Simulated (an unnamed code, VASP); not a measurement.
# Au: VASP beside the unnamed code

```
Au
1.0
     1.52029   -2.75330    0.00000
     1.52029    2.75330    0.00000
     0.00000    0.00000    4.21681
Au
2
Direct
  0.66533 0.33467 0.25000
  0.33467 0.66533 0.75000
```

Alike in both runs: task single point; functional PBEsol; k mesh 22 × 22 × 12; occupations gaussian, width 0.15 eV; no spin polarisation.

|  | VASP | unnamed code |
| --- | --- | --- |
| version | VASP 6.6.1 | unnamed code |
| potentials or method | VASP PAW PBE potentials, release 64 (Au) | scalar-relativistic, plane waves, PAW |
| plane-wave cutoff (eV) | 520 | 420 |
| valence electrons in the cell | 22 | 38 |

|  | VASP | unnamed code | unnamed code less VASP |
| --- | --- | --- | --- |
| gap on the k mesh at the Fermi level (eV) | none | none | - |
| pressure (GPa) | 0.1 | 0.4 | +0.24 |
| traceless stress, the component that is largest in VASP (GPa) | 8.07 | 8.13 | +0.056 |
| rms of the force components (eV/Å) | 0.077 | 0.078 | +0.0007 |

VASP's potentials were made for PBE, not for PBEsol. Atom by atom the forces differ by 0.001 eV/Å (rms over components). A gap of «none» marks a metal or a gap that the smearing closes. VASP's potentials hold 22 valence electrons a cell and the unnamed code's 38, so a difference there can come from the potentials and not from the codes.

Neither program's run includes spin-orbit coupling.

Time and hardware:

- unnamed code: 14 s of wall time on 1 thread of an Intel Xeon 6975P-C (Granite Rapids), started by `dft run input.yaml --threads 1 --pin off --max-ram 2560MiB --backend cpu --events-out ev --progress --plain --runs-dir out`.

Each time is that of a single run on a shared host, so it is rough. A run may also have computed things that aren't shown. The unnamed code was a development build.
